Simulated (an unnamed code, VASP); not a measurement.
**One calculation of SnSe2, two programs**

The input POSCAR:

```
SnSe2
1.0
    3.8351924879      0.0000000000      0.0000000000
   -1.9175962440      3.3213741229      0.0000000000
    0.0000000000      0.0000000000     30.0650267632
Sn Se
1 2
Direct
    0.0000000000      0.0000000000      0.2993511388
    0.3333333333      0.6666666667      0.3516920288
    0.6666666667      0.3333333333      0.2470102488
```

Contents of INCAR.step1:

```
SYSTEM = SnSe2
PREC = Accurate
ENCUT = 520
ISMEAR = 0
SIGMA = 0.01
LREAL = .FALSE.
LASPH = .TRUE.
NELM = 80
LDIPOL = .TRUE.
IDIPOL = 3
DIPOL = 0.5 0.5 0.299
NBANDS = 20
GGA = PE
ALGO = Normal
EDIFF = 1E-4
LWAVE = .TRUE.
LCHARG = .FALSE.
```

The input INCAR.step2:

```
SYSTEM = SnSe2
PREC = Accurate
ENCUT = 520
EDIFF = 1E-7
ISMEAR = 0
SIGMA = 0.01
LREAL = .FALSE.
LASPH = .TRUE.
NELM = 80
ALGO = Normal
ISIF = 2
LWAVE = .FALSE.
LCHARG = .FALSE.
LDIPOL = .TRUE.
IDIPOL = 3
DIPOL = 0.5 0.5 0.299
METAGGA = R2SCAN
LMIXTAU = .TRUE.
NBANDS = 20
ISTART = 1
```

File KPOINTS:

```
Automatic mesh
0
G
  12 12 1
  0 0 0
```

Input for the unnamed code:

```yaml
crystal:
  lattice:
    - [3.8351924879, 0.0, 0.0]
    - [-1.917596244, 3.3213741229, 0.0]
    - [0.0, 0.0, 30.0650267632]
  atoms:
    - { symbol: Sn, position: [0.0, 0.0, 0.2993511388] }
    - { symbol: Se, position: [0.3333333333, 0.6666666667, 0.3516920288] }
    - { symbol: Se, position: [0.6666666667, 0.3333333333, 0.2470102488] }
  periodic: [true, true, false]
kpoints:
  mp_grid: { grid: [12, 12, 1] }
  band_path:
    path:
      - [0.0, 0.0, 0.0]
      - [0.5, 0.0, 0.0]
      - [0.3333333333, 0.3333333333, 0.0]
      - [0.0, 0.130208, 0.0]
      - [0.0, 0.5, 0.0]
    npoints: 1
hamiltonian:
  xc: r2scan
scf:
  occupations: { method: fixed }
  n_extra_bands: 4
output:
  forces: true
  stress: true
  eigenvalues: true
```

Alike in both runs: task single point; functional r2SCAN; k mesh 12 × 12 × 1; no spin polarisation.

|  | VASP | unnamed code |
| --- | --- | --- |
| version | VASP 6.6.1 | unnamed code |
| potentials or method | VASP PAW PBE potentials, release 64 (Sn_d, Se) | plane waves, PAW |
| plane-wave cutoff (eV) | 520 | 500 |
| occupations | gaussian, width 0.01 eV | fixed |
| valence electrons in the cell | 26 | 46 |

```csv
,VASP,unnamed code,unnamed code less VASP
gap on the k mesh at the Fermi level (eV),1.14,1.14,-0.003
rms of the force components (eV/Å),0.006,0.000,-0.0057
```

VASP's potentials were made for PBE, not for r2SCAN. Atom by atom the forces differ by 0.006 eV/Å (rms over components). VASP's potentials hold 26 valence electrons a cell and the unnamed code's 46, so a difference there can come from the potentials and not from the codes.

Time and hardware:

|  | unnamed code | VASP |
| --- | --- | --- |
| wall time | 20 s | not given |
| run on | 2 threads | 1 core |
| processor | Arm Neoverse V2 | Intel Xeon 8259CL |
| launch command | `dft run input.yaml --threads 2 --pin off --max-ram 2764MiB --backend cpu --events-out ev --progress --plain --runs-dir out` | `mpirun -np 1 vasp_std > vasp.out` |

Each time is that of a single run on a host shared with other jobs, which can slow it. A time includes anything else that the run computed. The unnamed code was a development build.
